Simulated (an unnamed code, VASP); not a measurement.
# Two plane-wave programs on Rb

Contents of INCAR:

```
PREC = Accurate
ENCUT = 520
EDIFF = 1E-6
ISMEAR = 0
SIGMA = 0.3
LREAL = False
LASPH = True
NELM = 80
ALGO = Normal
ISIF = 2
LWAVE = False
LCHARG = False
GGA = CA
NBANDS = 10
```

KPOINTS

```
Automatic mesh
0
Gamma
  8 8 8
```

File POSCAR:

```
Rb
1.0
   -2.6859640533      2.6859640533      2.6859640533
    2.6859640533     -2.6859640533      2.6859640533
    2.6859640533      2.6859640533     -2.6859640533
Rb
1
Direct
    0.0000000000      0.0000000000      0.0000000000
```

Input for the unnamed code:

```yaml
crystal:
  lattice:
    - [-2.6859640533, 2.6859640533, 2.6859640533]
    - [2.6859640533, -2.6859640533, 2.6859640533]
    - [2.6859640533, 2.6859640533, -2.6859640533]
  atoms:
    - { symbol: Rb, position: [0.0, 0.0, 0.0] }
hamiltonian:
  xc: lda
  pseudopotentials:
    kind: paw
    paw:
      Rb: "pseudopotentials/Rb.paw"
basis:
  ecutwfc: 420
  fft_grid_basis: typed
kpoints:
  mp_grid: { grid: [8, 8, 8], shift: [0, 0, 0] }
magnetization:
  spin_polarized: false
scf:
  occupations: { method: gaussian, width: 0.3 }
  lower_state_search: "off"
output:
  stress: true
```

Alike in both runs: task single point; functional LDA; k mesh 8 × 8 × 8; occupations gaussian, width 0.3 eV; no spin polarisation.

|  | VASP | unnamed code |
| --- | --- | --- |
| version | VASP 6.6.1 | unnamed code |
| potentials or method | VASP PAW LDA potentials, release 64 (Rb_sv), cutoff 520 eV | plane waves (420 eV) with PAW, scalar-relativistic |
| valence electrons in the cell | 9 | 9 |

|  | VASP | unnamed code | unnamed code less VASP |
| --- | --- | --- | --- |
| pressure (GPa) | 0.0 | 0.0 | 0.00 |

LDA's correlation is that of Perdew and Zunger in VASP and of Perdew and Wang (1992) in the unnamed code.

Run times:

|  | unnamed code | VASP |
| --- | --- | --- |
| wall time | 0.62 s | not given |
| run on | 2 threads | 1 core |
| processor | Arm Neoverse V2 | Intel Xeon 6975P-C |
| launch command | `dft run input.yaml --threads 2 --pin off --max-ram 5120MiB --backend cpu --events-out ev --progress --plain --runs-dir out` | `mpirun -np 1 vasp_std > vasp.out` |

Each run was timed once on a host shared with other jobs, which can slow it. A run may also have computed things that aren't shown. The unnamed code was a development build. These times show the scale of the cost.
